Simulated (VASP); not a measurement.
Input of a VASP 6.6.1 run:

Contents of POSCAR:

```
BiS
1.0
    2.9029478236     -2.8595204743      0.0000000000
    2.9029478236      2.8595204743      0.0000000000
   -1.6908106885      0.0000000000     11.1395045959
Bi S
2 2
Direct
    0.8108250000      0.8108250000      0.6572910000
    0.1891750000      0.1891750000      0.3427090000
    0.2663910000      0.2663910000      0.6144050000
    0.7336090000      0.7336090000      0.3855950000
```

INCAR.step1

```
SYSTEM = BiS
PREC = Accurate ; ENCUT = 550
ISMEAR = -1 ; SIGMA = 0.05
LREAL = .FALSE. ; LASPH = .TRUE.
NELM = 120 ; NBANDS = 29
GGA = PE ; ALGO = Normal
EDIFF = 1E-5 ; LWAVE = .TRUE.
LCHARG = .FALSE. ; GGA_COMPAT = .FALSE.
```

The input INCAR.step2:

```
SYSTEM = BiS
PREC = Accurate ; ENCUT = 550
EDIFF = 1E-6 ; ISMEAR = -1
SIGMA = 0.05 ; LREAL = .FALSE.
LASPH = .TRUE. ; NELM = 120
ALGO = Normal ; ISIF = 2
LWAVE = .FALSE. ; LCHARG = .FALSE.
METAGGA = R2SCAN ; LMIXTAU = .TRUE.
NBANDS = 29 ; ISTART = 1
GGA_COMPAT = .FALSE.
```

Contents of KPOINTS:

```
Automatic mesh
0
G
  7 7 3
  0 0 0
```

Potentials or basis: VASP PAW PBE potentials, release 64 (Bi_d, S).

Run with:

```sh
$ cat potpaw_PBE.64/Bi_d/POTCAR potpaw_PBE.64/S/POTCAR > POTCAR
$ cp INCAR.step1 INCAR
$ mpirun -np 1 vasp_std > vasp.out
$ cp INCAR.step2 INCAR
$ mpirun -np 1 vasp_std > vasp.out
```

(1) What does it give for the band gap on the k mesh?

(2) Predict the pressure.

(3) Estimate the largest force.

## Answers

(1) zero (bands 21 and 22 overlap by 0.37 eV).

(2) -2.4 GPa.

(3) 0.442 eV/Å.

Caveat: the PAW data sets were made with another functional, which shifts forces and pressure a little; spin-orbit coupling is left out, which moves the levels of the heavy elements.

The r2SCAN single point behind this (4 atoms in its input) took 27 min of wall time on one MPI rank of virtual AMD Turin. The host was shared with other jobs.
